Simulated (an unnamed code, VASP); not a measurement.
# AgBr: VASP beside the unnamed code

File INCAR:

```
SYSTEM = AgBr
  PREC = Accurate
  ENCUT = 500
  EDIFF = 1E-6
  ISMEAR = -1
  SIGMA = 0.02
  LREAL = .FALSE.
  LASPH = .TRUE.
  NELM = 120
  ALGO = Normal
  ISIF = 2
  LWAVE = .FALSE.
  LCHARG = .FALSE.
  NBANDS = 16
  GGA_COMPAT = .FALSE.
```

The input KPOINTS:

```
regular mesh
0
G
  7 7 7
  0 0 0
```

File POSCAR:

```
AgBr
1.0
    0.0000000000      2.8921694793      2.8921694793
    2.8921694793      0.0000000000      2.8921694793
    2.8921694793      2.8921694793      0.0000000000
Ag Br
1 1
Direct
    0.0000000000      0.0000000000      0.0000000000
    0.5000000000      0.5000000000      0.5000000000
```

Input for the unnamed code:

```yaml
crystal:
  lattice:
    - [0.0, 2.8921694793, 2.8921694793]
    - [2.8921694793, 0.0, 2.8921694793]
    - [2.8921694793, 2.8921694793, 0.0]
  atoms:
    - { symbol: Ag, position: [0.0, 0.0, 0.0] }
    - { symbol: Br, position: [0.5, 0.5, 0.5] }
kpoints:
  mp_grid: { grid: [7, 7, 7] }
  band_path:
    path:
      - [0.0, 0.0, 0.0]
      - [0.5, 0.0, 0.5]
      - [0.625, 0.25, 0.625]
      - [0.375, 0.375, 0.75]
      - [0.0, 0.0, 0.0]
      - [0.5, 0.5, 0.5]
      - [0.5, 0.25, 0.75]
      - [0.5, 0.0, 0.5]
    npoints: 5
scf:
  occupations: { method: fermi_dirac, width: 0.02 }
hamiltonian:
  xc: lda
  pseudopotentials: { kind: all_electron, lapw: { basis_error: 0.001 } }
output:
  forces: true
  stress: true
  eigenvalues: true
```

Alike in both runs: task single point; functional LDA; k mesh 7 × 7 × 7; occupations fermi-dirac, width 0.02 eV; no spin polarisation.

```csv
,VASP,unnamed code
version,VASP 6.6.1,unnamed code
potentials or method,"VASP PAW LDA potentials, release 64 (Ag, Br), cutoff 500 eV","all-electron LAPW, scalar-relativistic"
```

The unnamed code gave:

```
pressure (GPa) : -5.1
```

Which values does VASP return?

Pressure (GPa): -5.0.

LDA's correlation is that of Perdew and Zunger in VASP and of Perdew and Wang (1992) in the unnamed code. The unnamed code ran all-electron here, and VASP with PAW potentials.
